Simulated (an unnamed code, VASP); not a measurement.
# Two plane-wave programs on HfSc2S4

INCAR

```
PREC = Accurate ; ENCUT = 520
EDIFF = 1E-6 ; ISMEAR = -1
SIGMA = 0.1 ; LREAL = F
LASPH = T ; NELM = 100
ALGO = Normal ; ISIF = 2
LWAVE = F ; LCHARG = F
GGA = PS ; NBANDS = 69
```

The input KPOINTS:

```
regular mesh
0
Gamma
  6 6 6
```

Contents of POSCAR:

```
HfSc2S4
1.0
    0.0000000000      5.3740880000      5.3740880000
    5.3740880000      0.0000000000      5.3740880000
    5.3740880000      5.3740880000      0.0000000000
S Hf Sc
8 2 4
Direct
    0.3830000000      0.3830000000      0.3830000000
    0.3990000000      0.8670000000      0.8670000000
    0.3830000000      0.3830000000      0.8510000000
    0.8670000000      0.3990000000      0.8670000000
    0.8510000000      0.3830000000      0.3830000000
    0.8670000000      0.8670000000      0.8670000000
    0.3830000000      0.8510000000      0.3830000000
    0.8670000000      0.8670000000      0.3990000000
    0.0000000000      0.0000000000      0.0000000000
    0.2500000000      0.2500000000      0.2500000000
    0.6250000000      0.6250000000      0.6250000000
    0.1250000000      0.6250000000      0.6250000000
    0.6250000000      0.6250000000      0.1250000000
    0.6250000000      0.1250000000      0.6250000000
```

Input for the unnamed code:

```yaml
crystal:
  lattice:
    - [0.0, 5.374088, 5.374088]
    - [5.374088, 0.0, 5.374088]
    - [5.374088, 5.374088, 0.0]
  atoms:
    - { symbol: S, position: [0.383, 0.383, 0.383] }
    - { symbol: S, position: [0.399, 0.867, 0.867] }
    - { symbol: S, position: [0.383, 0.383, 0.851] }
    - { symbol: S, position: [0.867, 0.399, 0.867] }
    - { symbol: S, position: [0.851, 0.383, 0.383] }
    - { symbol: S, position: [0.867, 0.867, 0.867] }
    - { symbol: S, position: [0.383, 0.851, 0.383] }
    - { symbol: S, position: [0.867, 0.867, 0.399] }
    - { symbol: Hf, position: [0.0, 0.0, 0.0] }
    - { symbol: Hf, position: [0.25, 0.25, 0.25] }
    - { symbol: Sc, position: [0.625, 0.625, 0.625] }
    - { symbol: Sc, position: [0.125, 0.625, 0.625] }
    - { symbol: Sc, position: [0.625, 0.625, 0.125] }
    - { symbol: Sc, position: [0.625, 0.125, 0.625] }
  symmetry: { tolerance: 0.0003 }
kpoints:
  mp_grid: { grid: [6, 6, 6], shift: [0, 0, 0] }
  band_path:
    path:
      - [0.0, 0.0, 0.0]
      - [0.5, 0.0, 0.5]
      - [0.625, 0.25, 0.625]
      - [0.375, 0.375, 0.75]
      - [0.0, 0.0, 0.0]
      - [0.5, 0.5, 0.5]
      - [0.5, 0.25, 0.75]
      - [0.5, 0.0, 0.5]
    npoints: 8
magnetization:
  spin_polarized: false
scf:
  occupations: { method: fermi_dirac }
  lower_state_search: "off"
  max_iter: 200
hamiltonian:
  pseudopotentials: { kind: paw }
  xc: pbesol
basis:
  ecutwfc: 420
  fft_grid_basis: typed
output:
  forces: true
  stress: true
  eigenvalues: true
  bader: true
  populations: true
  elf: true
  write_potential: true
  volumetric_format: npy
  dos:
    e_range: [-12, 8]
    de: 0.05
    projected: { site_lists: { Hf: [Hf], S: [S], Sc: [Sc] } }
checkpoint:
  read: saved_state
```

Alike in both runs: task single point; functional PBEsol; k mesh 6 × 6 × 6; no spin polarisation.

|  | VASP | unnamed code |
| --- | --- | --- |
| version | VASP 6.6.1 | unnamed code |
| potentials or method | VASP PAW PBE potentials, release 64 (S, Hf_pv, Sc_sv) | PAW plane waves |
| plane-wave cutoff (eV) | 520 | 420 |
| occupations | fermi-dirac, width 0.1 eV | fermi-dirac |
| valence electrons in the cell | 112 | 144 |

|  | VASP | unnamed code | unnamed code less VASP |
| --- | --- | --- | --- |
| pressure (GPa) | -4.0 | -4.0 | -0.02 |
| rms of the force components (eV/Å) | 0.306 | 0.282 | -0.0239 |

VASP's potentials were made for PBE, not for PBEsol. Atom by atom the forces differ by 0.024 eV/Å (rms over components). VASP's potentials hold 112 valence electrons a cell and the unnamed code's 144, so a difference there can come from the potentials and not from the codes.

Spin-orbit coupling is off throughout.
